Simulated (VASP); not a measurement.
# Ti2C (R-3m) in VASP: single point with PBEsol

Aim: the single point of Ti2C with PBEsol.

Everything below comes from runs of VASP 6.6.1. Logs are shortened: lines on timing, memory, paths and dates and some standing lists are left out, and cuts for length are marked.

### 1 The cell of the first run

Symmetry: R-3m, No. 166, trigonal system. The conventional cell has a = 6.136 Å, b = 6.136 Å, c = 14.710 Å, α = 90.00°, β = 90.00°, γ = 120.00°. Within 2.9 Å of Ti (site symmetry m) lie 3 C at 2.09 to 2.10 Å and 3 Ti at 2.87 to 2.90 Å. Ti (site symmetry 3m) has 3 C at 2.11 Å and 3 Ti at 2.87 Å within 2.9 Å. Within 2.8 Å of C (site symmetry 2/m) lie 6 Ti at 2.10 to 2.11 Å. C (site symmetry -3m) has 6 Ti at 2.09 Å within 2.8 Å.

### 2 Single point, PBEsol (biaxial strain in the a-b plane: +1.5 %, then relaxed in part)

INCAR

```
SYSTEM = Ti2C
ALGO = Normal ; EDIFF = 1E-6
ENCUT = 520 ; GGA = PS
ISIF = 2 ; ISMEAR = 0
LASPH = .True. ; LCHARG = .False.
LREAL = .False. ; LWAVE = .False.
NBANDS = 68 ; NELM = 100
PREC = Accurate ; SIGMA = 0.1
```

KPOINTS

```
k-points
0
Gamma
  8 8 8
  0 0 0
```

POSCAR

```
Ti2C
1.0
    0.0000000000      4.3386884266      4.3386884266
    4.3386884266      0.0000000000      4.3386884266
    4.2771456260      4.2771456260      0.0615428006
Ti C
8 4
Direct
    0.8541730447      0.3820655878      0.3816957797
    0.3820655878      0.3820655878      0.3816957797
    0.3808175125      0.3808175125      0.8575474624
    0.8679344122      0.3958269553      0.8683042203
    0.8679344122      0.8679344122      0.8683042203
    0.3958269553      0.8679344122      0.8683042203
    0.8691824875      0.8691824875      0.3924525376
    0.3820655878      0.8541730447      0.3816957797
    0.6250000000      0.6250000000      0.6250000000
    0.1250000000      0.6250000000      0.6250000000
    0.6250000000      0.6250000000      0.1250000000
    0.6250000000      0.1250000000      0.6250000000
```

Potentials or basis: VASP PAW PBE potentials, release 64 (Ti_sv, C).

Started as:

```
$ cat potpaw_PBE.64/Ti_sv/POTCAR potpaw_PBE.64/C/POTCAR > POTCAR
$ mpirun -np 1 vasp_std > vasp.out
```

OUTCAR:

```text
SYSTEM = Ti2C
   EDIFF = 1E-6
   ENCUT = 520
   GGA = PS
   ISIF = 2
   ISMEAR = 0
   LASPH = .True.
   LREAL = .False.
   NELM = 100
   PREC = Accurate

 ion  position               nearest neighbor table
   1  0.854  0.382  0.382-  11 2.09   9 2.10  12 2.10   3 2.87   8 2.90   2 2.90
   2  0.382  0.382  0.382-  11 2.09  10 2.10  12 2.10   3 2.87   8 2.90   1 2.90
   3  0.381  0.381  0.858-  10 2.11  12 2.11   9 2.11   2 2.87   8 2.87   1 2.87
   4  0.868  0.396  0.868-  11 2.09   9 2.10  10 2.10   7 2.87   5 2.90   6 2.90
   5  0.868  0.868  0.868-  11 2.09  10 2.10  12 2.10   7 2.87   4 2.90   6 2.90
   6  0.396  0.868  0.868-  11 2.09   9 2.10  12 2.10   7 2.87   4 2.90   5 2.90
   7  0.869  0.869  0.392-  10 2.11  12 2.11   9 2.11   5 2.87   6 2.87   4 2.87
   8  0.382  0.854  0.382-  11 2.09   9 2.10  10 2.10   3 2.87   1 2.90   2 2.90
   9  0.625  0.625  0.625-   1 2.10   4 2.10   6 2.10   8 2.10   7 2.11   3 2.11
  10  0.125  0.625  0.625-   2 2.10   5 2.10   4 2.10   8 2.10   7 2.11   3 2.11
  11  0.625  0.625  0.125-   1 2.09   4 2.09   6 2.09   8 2.09   2 2.09   5 2.09
  12  0.625  0.125  0.625-   2 2.10   5 2.10   1 2.10   6 2.10   3 2.11   7 2.11

  LATTYP: Found a trigonal (rhomboedric) cell.
 ALAT       =     6.0491104245
 COS(alpha) =     0.4855609806

  Lattice vectors:

 A1 = (   4.2771456260,  -0.0615428006,  -4.2771456260)
 A2 = (  -0.0615428006,   4.2771456260,  -4.2771456260)
 A3 = (   4.2771456260,   4.2771456260,   0.0615428006)

Analysis of symmetry for initial positions (statically):
=====================================================================
 Subroutine PRICEL returns:
 Original cell was already a primitive cell.

 Routine SETGRP: Setting up the symmetry group for a
 trigonal (rhombohedral) supercell.

 Subroutine GETGRP returns: Found 12 space group operations
 (whereof  6 operations were pure point group operations)
 out of a pool of 12 trial point group operations.

The static configuration has the point symmetry C_3v.
 The point group associated with its full space group is D_3d.

Analysis of symmetry for dynamics (positions and initial velocities):
=====================================================================
 Subroutine PRICEL returns:
 Original cell was already a primitive cell.

 Routine SETGRP: Setting up the symmetry group for a
 trigonal (rhombohedral) supercell.

 Subroutine GETGRP returns: Found 12 space group operations
 (whereof  6 operations were pure point group operations)
 out of a pool of 12 trial point group operations.

The dynamic configuration has the point symmetry C_3v.
[... 135 lines left out ...]
   ISMEAR =     0;   SIGMA  =   0.10  broadening in eV -4-tet -1-fermi 0-gaus
   EFERMI_NEDOS =   21; number of points for ismear=-14 and -15
   IALGO  =     38    algorithm
   IMIX   =      4    mixing-type and parameters
     AMIX     =   0.40;   BMIX     =  1.00
     AMIX_MAG =   1.60;   BMIX_MAG =  1.00
  volume/ion in A,a.u.               =      13.32        89.90
  Fermi-wavevector in a.u.,A,eV,Ry     =   1.453982  2.747628 28.763593  2.114064
  Thomas-Fermi vector in A             =   2.571186
   LORBIT       =      0    0 simple, 1 ext, 2 COOP (PROOUT), +10 PAW based schemes
   GGA     = PS    functional components
   LHFCALC =     F    Hartree Fock is set to
   AEXX    =    0.0000 exact exchange contribution
   IVDW    =     0    specifies the selected vdW correction
   LEPSILON=     F    determine dielectric tensor
   LRPA    =     F    only Hartree local field effects (RPA)
 non-spin polarized calculation
 Gauss-broadening in eV      SIGMA  =   0.10
  energy-cutoff  :      520.00
  volume of cell :      159.87
 maximum number of plane-waves:      4335
 NGX is ok and might be reduce to    48

 number of electron     111.9999996 magnetization

 Free energy of the ion-electron system (eV)
  ---------------------------------------------------
  ext. energy  EPLUGINS =         0.00000000
  ---------------------------------------------------
  free energy    TOTEN  =      -113.76281534 eV

  energy without entropy =     -113.74307941  energy(sigma->0) =     -113.75294738

 E-fermi :   8.0571     XC(G=0): -11.8922

 val. band max:        8.0207018329   @ k =  -0.1250   0.0000   0.2500
 cond. band min:       8.0630344567   @ k =   0.5000   0.5000   0.1250
 fundamental gap:      0.0423326238
 Fermi energy:         8.0571166561

 k-point     1 :       0.0000    0.0000    0.0000
  band No.  band energies     occupation
      1     -48.4006      2.00000
      2     -48.3281      2.00000
      3     -48.3111      2.00000
      4     -48.3111      2.00000
      5     -48.3086      2.00000
      6     -48.2915      2.00000
[... 1693 lines left out ...]
     67      10.3744      0.00000
     68      10.5177      0.00000

 [... further k-points ...]

------------------------ aborting loop because EDIFF is reached ----------------------------------------

  FORCE on cell =-STRESS in cart. coord.  units (eV):
  Direction    XX          YY          ZZ          XY          YZ          ZX
  --------------------------------------------------------------------------------------
  -------------------------------------------------------------------------------------
  Total       -3.0611928     -3.0611928     -3.0611928      1.6313506     -1.6313506     -1.6313506
  in kB      -30.6786378    -30.6786378    -30.6786378     16.3490568    -16.3490568    -16.3490568
  external PRESSURE =     -30.6786378 kB  Pullay stress =       0.0000000 kB

 VOLUME and BASIS-vectors are now :
 -----------------------------------------------------------------------------
  energy-cutoff  :      520.00
  volume of cell :      159.87
      direct lattice vectors                 reciprocal lattice vectors
     0.000000000  4.338688427  4.338688427    -0.116077304  0.114407096  0.116077304
     4.338688427  0.000000000  4.338688427     0.114407096 -0.116077304  0.116077304
     4.277145626  4.277145626  0.061542801     0.117747512  0.117747512 -0.117747512

 POSITION                                       TOTAL-FORCE (eV/Angst)
 -----------------------------------------------------------------------------------
      3.29023      5.33856      5.38714        -0.013711      0.016165      0.013711
      3.29023      3.29023      3.33882        -0.013711     -0.013711     -0.016165
      5.32010      5.32010      3.35727         0.015195      0.015195     -0.015195
      5.43123      7.47956      5.53650        -0.016165      0.013711     -0.013711
      7.47956      7.47956      7.58483         0.013711      0.013711      0.016165
      7.47956      5.43123      5.53650         0.013711     -0.016165     -0.013711
      5.44969      5.44969      7.56638        -0.015195     -0.015195      0.015195
      5.33856      3.29023      5.38714         0.016165     -0.013711      0.013711
      5.38490      5.38490      5.46182        -0.000000     -0.000000     -0.000000
      5.38490      3.21555      3.29248        -0.000000      0.000000     -0.000000
      3.24632      3.24632      5.43105        -0.000000     -0.000000     -0.000000
      3.21555      5.38490      3.29248        -0.000000      0.000000     -0.000000
 -----------------------------------------------------------------------------------
    total drift:                                0.000000      0.000000      0.000000

  FREE ENERGIE OF THE ION-ELECTRON SYSTEM (eV)
  ---------------------------------------------------
  free  energy   TOTEN  =      -113.7628153376 eV

  energy  without entropy=     -113.7430794134  energy(sigma->0) =     -113.75294738
```

Run time: 14 min. Hardware: 1 thread of AMD EPYC 9R45 (Zen 5), shared host; peak memory 0.61 GiB.

Results:

- Free energy: -113.7628 eV
- Pressure: -3.1 GPa
- Largest force: 0.026 eV/Å
- Band gap on the k mesh: zero (bands 56 and 57 overlap by 0.42 eV)

Forces in eV/Å, atoms in the order of the input:
```
Ti  -0.014  0.016  0.014
Ti  -0.014 -0.014 -0.016
Ti   0.015  0.015 -0.015
Ti  -0.016  0.014 -0.014
Ti   0.014  0.014  0.016
Ti   0.014 -0.016 -0.014
Ti  -0.015 -0.015  0.015
Ti   0.016 -0.014  0.014
C    0.000  0.000  0.000
C    0.000  0.000  0.000
C    0.000  0.000  0.000
C    0.000  0.000  0.000
```

Levels at points of the mesh, in eV from the Fermi level:
```
           k point  band 53  band 54  band 55  band 56  band 57  band 58  band 59  band 60
(0.00, 0.00, 0.00)    -0.69    -0.69    -0.56     0.30     0.66     0.66     0.84     1.14
(0.50, 0.00, 0.00)    -0.76    -0.76    -0.68    -0.28     0.35     0.67     0.74     0.85
(0.50, 0.50, 0.00)    -0.63    -0.62    -0.50    -0.49     0.33     0.39     0.49     0.52
(0.00, 0.00, 0.50)    -0.78    -0.67    -0.67    -0.21     0.45     0.76     0.76     0.76
```

Caveat: the cell differs from its parent crystal (biaxial strain in the a-b plane: +1.5 %, then relaxed in part); the cell stands under tension; the PAW data sets were made with another functional, which shifts forces and pressure a little.

The gap in the log of VASP goes by the Fermi energy; the results here count the filled bands.